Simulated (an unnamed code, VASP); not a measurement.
**TiSi2: VASP beside the unnamed code**

Contents of INCAR:

```
SYSTEM = TiSi2
PREC = Accurate
ENCUT = 520
EDIFF = 1E-8
ISMEAR = -1
SIGMA = 0.08
LREAL = .False.
LASPH = .True.
NELM = 80
ALGO = Normal
ISIF = 2
LWAVE = .False.
LCHARG = .False.
GGA = PS
LEFG = .True.
NBANDS = 29
```

KPOINTS

```
regular mesh
0
Gamma
  8 8 8
  0 0 0
```

File POSCAR:

```
TiSi2
1.0
    0.0000000000      4.1180000000      4.2188850000
    2.3865000000      0.0000000000      4.2188850000
    2.3865000000      4.1180000000      0.0000000000
Ti Si
2 4
Direct
    0.7500000000      0.7500000000      0.7500000000
    0.5000000000      0.5000000000      0.5000000000
    0.0830000000      0.4170000000      0.0830000000
    0.4170000000      0.0830000000      0.4170000000
    0.1670000000      0.8330000000      0.1670000000
    0.8330000000      0.1670000000      0.8330000000
```

Input for the unnamed code:

```yaml
crystal:
  lattice:
    - [0.0, 4.118, 4.218885]
    - [2.3865, 0.0, 4.218885]
    - [2.3865, 4.118, 0.0]
  atoms:
    - { symbol: Ti, position: [0.75, 0.75, 0.75] }
    - { symbol: Ti, position: [0.5, 0.5, 0.5] }
    - { symbol: Si, position: [0.083, 0.417, 0.083] }
    - { symbol: Si, position: [0.417, 0.083, 0.417] }
    - { symbol: Si, position: [0.167, 0.833, 0.167] }
    - { symbol: Si, position: [0.833, 0.167, 0.833] }
kpoints:
  mp_grid: { grid: [8, 8, 8] }
scf:
  occupations: { method: fermi_dirac, width: 0.08 }
hamiltonian:
  xc: pbesol
  pseudopotentials: { kind: all_electron, datasets: crystal }
output:
  forces: true
  stress: true
  eigenvalues: true
  efg: { contact_densities: true }
```

Change from the starting cell: zz strain of -1 %, crystal datasets.

Alike in both runs: task electric field gradients; functional PBEsol; k mesh 8 × 8 × 8; occupations fermi-dirac, width 0.08 eV; no spin polarisation.

|  | VASP | unnamed code |
| --- | --- | --- |
| version | VASP 6.6.1 | unnamed code |
| potentials or method | VASP PAW PBE potentials, release 64 (Ti_sv, Si), cutoff 520 eV | all-electron PAW with datasets made for the crystal, scalar-relativistic |

```csv
,VASP,unnamed code,unnamed code less VASP
pressure (GPa),0.2,0.1,-0.13
"traceless stress, the component that is largest in VASP (GPa)",2.39,2.32,-0.070
rms of the force components (eV/Å),0.076,0.076,-0.0002
size of Vzz on the site where it differs most (V/Å²),12.7,13.8,+1.11
```

VASP's potentials were made for PBE, not for PBEsol. Atom by atom the forces differ by 0.000 eV/Å (rms over components). The unnamed code ran all-electron here, and VASP with PAW potentials.

How long it took:

- unnamed code: 21 s of wall time on 2 threads of an Arm Neoverse V1, started by `dft run input.yaml --threads 2 --pin off --max-ram 8192MiB --backend cpu --events-out ev --progress --plain --runs-dir out`.

Each time is that of a single run on a host shared with other jobs, which can slow it. A run may also have computed things that aren't shown. The unnamed code was a development build.
